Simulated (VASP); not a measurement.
A run of VASP 6.6.1 is set up as follows.

INCAR

```
SYSTEM = In
ALGO = Normal
EDIFF = 1E-6
ENCUT = 500
GGA = PS
GGA_COMPAT = .False.
ISIF = 2
ISMEAR = -1
LASPH = .True.
LCHARG = .False.
LREAL = .False.
LWAVE = .False.
NBANDS = 12
NELM = 120
PREC = Accurate
SIGMA = 0.05
```

Contents of KPOINTS:

```
k-points
0
Gamma
  8 8 8
  0 0 0
```

Contents of POSCAR:

```
In
1.0
   -1.8731126138      1.8731126138      1.8825252400
    1.8731126138     -1.8731126138      1.8825252400
    1.8919378662      1.8919378662     -1.8825252400
In
1
Direct
    0.0000000000      0.0000000000      0.0000000000
```

Potentials or basis: VASP PAW PBE potentials, release 64 (In_d).

Run with:

```console
$ cat potpaw_PBE.64/In_d/POTCAR > POTCAR
$ mpirun -np 1 vasp_std > vasp.out
```

Q: Estimate the band gap on the k mesh.

A: Zero (an odd number of electrons rules out a gap without spin polarisation).

Q: Predict the pressure.

A: -1.2 GPa.

Stress tensor (GPa, compression positive):
```
-1.22  0.46  0.00
 0.46 -1.22  0.00
 0.00  0.00 -1.17
```

Caveat: the PAW data sets were made with another functional, which shifts forces and pressure a little; spin-orbit coupling is left out, which moves the levels of the heavy elements.

Run time: the PBEsol single point behind this took 18 s of wall time on one MPI rank of Intel Xeon Platinum 8375C (Ice Lake). The host was shared with other jobs.
